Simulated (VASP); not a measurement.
# HfSiO4 (Fm-3m) in VASP: single point with PBE

Aim: the single point of HfSiO4 with PBE.

All numbers are computed with VASP 6.6.1; they aren't measurements. Logs are shortened: lines on timing, memory, paths and dates and some standing lists are left out, and cuts for length are marked.

## Step 1: The cell of the first run

It takes space group Fm-3m (No. 225, cubic). The conventional cell has a = 8.983 Å, b = 8.983 Å, c = 8.983 Å, α = 90.00°, β = 90.00°, γ = 90.00°. Hf (site symmetry -43m) has 4 O at 1.94 Å within 2.6 Å. Si (site symmetry m-3m) has 24 O at 3.72 Å and 8 Hf at 3.89 Å and 6 Si at 4.49 Å within 4.9 Å. Si (site symmetry m-3m) has 8 O at 1.95 Å within 2.6 Å. O (site symmetry 3m) has 1 Hf at 1.94 Å and 1 Si at 1.95 Å and 3 O at 2.25 Å within 2.6 Å.

The cell was generated, and may not be a known phase.

## Step 2: Single point, PBE

File INCAR:

```
SYSTEM = HfSiO4
PREC = Accurate ; ENCUT = 600
EDIFF = 1E-6 ; ISMEAR = 0
SIGMA = 0.15 ; LREAL = .FALSE.
LASPH = .TRUE. ; NELM = 120
ALGO = Normal ; ISIF = 2
LWAVE = .FALSE. ; LCHARG = .FALSE.
GGA = PE ; NBANDS = 50
GGA_COMPAT = .FALSE.
```

File KPOINTS:

```
Automatic mesh
0
G
  3 3 3
  0 0 0
```

File POSCAR:

```
HfSiO4
1.0
    0.0000000000      4.4913852564      4.4913852564
    4.4913852564      0.0000000000      4.4913852564
    4.4913852564      4.4913852564      0.0000000000
Hf Si O
2 2 8
Direct
    0.2500000000      0.2500000000      0.2500000000
    0.7500000000      0.7500000000      0.7500000000
    0.5000000000      0.5000000000      0.5000000000
    0.0000000000      0.0000000000      0.0000000000
    0.8745194427      0.8745194427      0.8745194427
    0.8745194427      0.8745194427      0.3764416719
    0.8745194427      0.3764416719      0.8745194427
    0.3764416719      0.8745194427      0.8745194427
    0.1254805573      0.1254805573      0.1254805573
    0.1254805573      0.1254805573      0.6235583281
    0.1254805573      0.6235583281      0.1254805573
    0.6235583281      0.1254805573      0.1254805573
```

Potentials or basis: VASP PAW PBE potentials, release 64 (Hf_pv, Si, O).

Launch:

```bash
> cat potpaw_PBE.64/Hf_pv/POTCAR potpaw_PBE.64/Si/POTCAR potpaw_PBE.64/O/POTCAR > POTCAR
> mpirun -np 1 vasp_std > vasp.out
```

OUTCAR:

```text
SYSTEM = HfSiO4
   PREC = Accurate
   ENCUT = 600
   EDIFF = 1E-6
   ISMEAR = 0
   LREAL = .FALSE.
   LASPH = .TRUE.
   NELM = 120
   ISIF = 2
   GGA = PE

 ion  position               nearest neighbor table
   1  0.250  0.250  0.250-   9 1.94  10 1.94  11 1.94  12 1.94
   2  0.750  0.750  0.750-   5 1.94   6 1.94   7 1.94   8 1.94
   3  0.500  0.500  0.500-
   4  0.000  0.000  0.000-   6 1.95  10 1.95   8 1.95   7 1.95  11 1.95  12 1.95   9 1.95   5 1.95

   5  0.875  0.875  0.875-   2 1.94   4 1.95
   6  0.875  0.875  0.376-   2 1.94   4 1.95
   7  0.875  0.376  0.875-   2 1.94   4 1.95
   8  0.376  0.875  0.875-   2 1.94   4 1.95
   9  0.125  0.125  0.125-   1 1.94   4 1.95
  10  0.125  0.125  0.624-   1 1.94   4 1.95
  11  0.125  0.624  0.125-   1 1.94   4 1.95
  12  0.624  0.125  0.125-   1 1.94   4 1.95

  LATTYP: Found a face centered cubic cell.
 ALAT       =     8.9827705128

  Lattice vectors:

 A1 = (   0.0000000000,   4.4913852564,   4.4913852564)
 A2 = (   4.4913852564,   0.0000000000,   4.4913852564)
 A3 = (   4.4913852564,   4.4913852564,   0.0000000000)

Analysis of symmetry for initial positions (statically):
=====================================================================
 Subroutine PRICEL returns:
 Original cell was already a primitive cell.

 Routine SETGRP: Setting up the symmetry group for a
 face centered cubic supercell.

 Subroutine GETGRP returns: Found 48 space group operations
 (whereof 48 operations were pure point group operations)
 out of a pool of 48 trial point group operations.

The static configuration has the point symmetry O_h .

Analysis of symmetry for dynamics (positions and initial velocities):
=====================================================================
 Subroutine PRICEL returns:
 Original cell was already a primitive cell.

 Routine SETGRP: Setting up the symmetry group for a
 face centered cubic supercell.

 Subroutine GETGRP returns: Found 48 space group operations
 (whereof 48 operations were pure point group operations)
 out of a pool of 48 trial point group operations.

The dynamic configuration has the point symmetry O_h .

 Subroutine INISYM returns: Found 48 space group operations
 (whereof 48 operations are pure point group operations),
 and found     1 'primitive' translations

[... 93 lines left out ...]
   EDIFF  = 0.1E-05   stopping-criterion for ELM
   LREAL  =      F    real-space projection
[... 7 lines left out ...]
   TEBEG  =    0.0;   TEEND  =   0.0 temperature during run
   PSTRESS=    0.0 pullay stress
   NELECT =      76.0000    total number of electrons
   NUPDOWN=      -1.0000    fix difference up-down
   EMIN   =  10.00;   EMAX   =-10.00  energy-range for DOS
   EFERMI =   0.00;   METHOD = LEGACY
   ISMEAR =     0;   SIGMA  =   0.15  broadening in eV -4-tet -1-fermi 0-gaus
   EFERMI_NEDOS =   21; number of points for ismear=-14 and -15
   IALGO  =     38    algorithm
   IMIX   =      4    mixing-type and parameters
     AMIX     =   0.40;   BMIX     =  1.00
     AMIX_MAG =   1.60;   BMIX_MAG =  1.00
  volume/ion in A,a.u.               =      15.10       101.90
  Fermi-wavevector in a.u.,A,eV,Ry     =   1.225432  2.315730 20.431630  1.501682
  Thomas-Fermi vector in A             =   2.360470
   LORBIT       =      0    0 simple, 1 ext, 2 COOP (PROOUT), +10 PAW based schemes
   GGA     = PE    functional components
   LHFCALC =     F    Hartree Fock is set to
   AEXX    =    0.0000 exact exchange contribution
   IVDW    =     0    specifies the selected vdW correction
   LEPSILON=     F    determine dielectric tensor
   LRPA    =     F    only Hartree local field effects (RPA)
 non-spin polarized calculation
 Gauss-broadening in eV      SIGMA  =   0.15
  energy-cutoff  :      600.00
  volume of cell :      181.21
 maximum number of plane-waves:      6066
 NGX is ok and might be reduce to    54
   NGX = 25   NGY = 25   NGZ = 25

 number of electron      76.0000005 magnetization

 Free energy of the ion-electron system (eV)
  ---------------------------------------------------
  ext. energy  EPLUGINS =         0.00000000
  ---------------------------------------------------
  free energy    TOTEN  =       -85.22448443 eV

  energy without entropy =      -85.08150073  energy(sigma->0) =      -85.15299258

 E-fermi :   1.9333     XC(G=0):  -9.4925

 val. band max:        1.9149609978   @ k =   0.3333   0.3333   0.0000
 cond. band min:       1.9839727444   @ k =  -0.3333   0.3333   0.0000
 fundamental gap:      0.0690117467
 Fermi energy:         1.9332579613

 k-point     1 :       0.0000    0.0000    0.0000
  band No.  band energies     occupation
      1     -27.5023      2.00000
      2     -27.5023      2.00000
      3     -27.5023      2.00000
      4     -27.4953      2.00000
      5     -27.4953      2.00000
      6     -27.4953      2.00000
[... 201 lines left out ...]
     49       8.1385      0.00000
     50       8.5014      0.00000

------------------------ aborting loop because EDIFF is reached ----------------------------------------

  FORCE on cell =-STRESS in cart. coord.  units (eV):
  Direction    XX          YY          ZZ          XY          YZ          ZX
  --------------------------------------------------------------------------------------
  -------------------------------------------------------------------------------------
  Total       -0.4390884     -0.4390884     -0.4390884      0.0000000     -0.0000000     -0.0000000
  in kB       -3.8823229     -3.8823229     -3.8823229      0.0000000     -0.0000000     -0.0000000
  external PRESSURE =      -3.8823229 kB  Pullay stress =       0.0000000 kB

 VOLUME and BASIS-vectors are now :
 -----------------------------------------------------------------------------
  energy-cutoff  :      600.00
  volume of cell :      181.21
      direct lattice vectors                 reciprocal lattice vectors
     0.000000000  4.491385256  4.491385256    -0.111324229  0.111324229  0.111324229
     4.491385256  0.000000000  4.491385256     0.111324229 -0.111324229  0.111324229
     4.491385256  4.491385256  0.000000000     0.111324229  0.111324229 -0.111324229

 POSITION                                       TOTAL-FORCE (eV/Angst)
 -----------------------------------------------------------------------------------
      2.24569      2.24569      2.24569         0.000000      0.000000      0.000000
      6.73708      6.73708      6.73708         0.000000      0.000000      0.000000
      4.49139      4.49139      4.49139         0.000000      0.000000      0.000000
      0.00000      0.00000      0.00000         0.000000      0.000000      0.000000
      7.85561      7.85561      7.85561        -0.042298     -0.042298     -0.042298
      5.61855      5.61855      7.85561         0.042298      0.042298     -0.042298
      5.61855      7.85561      5.61855         0.042298     -0.042298      0.042298
      7.85561      5.61855      5.61855        -0.042298      0.042298      0.042298
      1.12716      1.12716      1.12716         0.042298      0.042298      0.042298
      3.36422      3.36422      1.12716        -0.042298     -0.042298      0.042298
      3.36422      1.12716      3.36422        -0.042298      0.042298     -0.042298
      1.12716      3.36422      3.36422         0.042298     -0.042298     -0.042298
 -----------------------------------------------------------------------------------
    total drift:                               -0.000000      0.000000      0.000000

  FREE ENERGIE OF THE ION-ELECTRON SYSTEM (eV)
  ---------------------------------------------------
  free  energy   TOTEN  =       -85.2244844313 eV

  energy  without entropy=      -85.0815007298  energy(sigma->0) =      -85.15299258
```

OSZICAR:

```text
N       E                     dE             d eps       ncg     rms          rms(c)
DAV:   1     0.523733945385E+03    0.52373E+03   -0.43216E+04   400   0.157E+03
DAV:   2    -0.564127503995E+02   -0.58015E+03   -0.54882E+03   506   0.359E+02
DAV:   3    -0.104110810916E+03   -0.47698E+02   -0.46892E+02   476   0.961E+01
DAV:   4    -0.105034389644E+03   -0.92358E+00   -0.91947E+00   472   0.141E+01
DAV:   5    -0.105056432748E+03   -0.22043E-01   -0.22008E-01   464   0.198E+00    0.902E+01
DAV:   6    -0.862286608981E+02    0.18828E+02   -0.81716E+01   472   0.396E+01    0.708E+01
DAV:   7    -0.864155162973E+02   -0.18686E+00   -0.15611E+01   454   0.148E+01    0.433E+01
DAV:   8    -0.905407588659E+02   -0.41252E+01   -0.32735E+01   494   0.930E+00    0.273E+01
DAV:   9    -0.852335479984E+02    0.53072E+01   -0.15803E+01   476   0.726E+00    0.215E+00
DAV:  10    -0.852512221076E+02   -0.17674E-01   -0.29368E-01   472   0.173E+00    0.217E+00
DAV:  11    -0.852308163735E+02    0.20406E-01   -0.53979E-02   494   0.697E-01    0.775E-01
DAV:  12    -0.852420460002E+02   -0.11230E-01   -0.56048E-02   478   0.681E-01    0.116E+00
DAV:  13    -0.852244385043E+02    0.17607E-01   -0.20450E-02   470   0.448E-01    0.131E-01
DAV:  14    -0.852244802039E+02   -0.41700E-04   -0.65097E-04   480   0.985E-02    0.971E-02
DAV:  15    -0.852244783439E+02    0.18600E-05   -0.18664E-05   446   0.160E-02    0.448E-02
DAV:  16    -0.852244867579E+02   -0.84140E-05   -0.10604E-05   464   0.138E-02    0.148E-02
DAV:  17    -0.852244841225E+02    0.26353E-05   -0.17072E-06   342   0.606E-03    0.331E-03
DAV:  18    -0.852244844313E+02   -0.30882E-06   -0.70899E-07   376   0.326E-03
   1 F= -.85224484E+02 E0= -.85152993E+02  d E =-.142984E+00
```

Wall time 2.5 min (1 thread of Intel Xeon 8481C, shared host); peak memory 0.4 GiB.

Results:

| Item | Value |
| --- | --- |
| Free energy | -85.2245 eV |
| Pressure | -0.4 GPa |
| Largest force | 0.073 eV/Å |
| Band gap on the k mesh | zero (bands 38 and 39 overlap by 0.16 eV) |

Forces in eV/Å, atoms in the order of the input:
```
Hf   0.000  0.000  0.000
Hf   0.000  0.000  0.000
Si   0.000  0.000  0.000
Si   0.000  0.000  0.000
O   -0.042 -0.042 -0.042
O    0.042  0.042 -0.042
O    0.042 -0.042  0.042
O   -0.042  0.042  0.042
O    0.042  0.042  0.042
O   -0.042 -0.042  0.042
O   -0.042  0.042 -0.042
O    0.042 -0.042 -0.042
```

Caveat: the k points lie up to 0.40 Å⁻¹ apart; spin-orbit coupling is left out, which moves the levels of the heavy elements.

The gap in the log of VASP goes by the Fermi energy; the results here count the filled bands.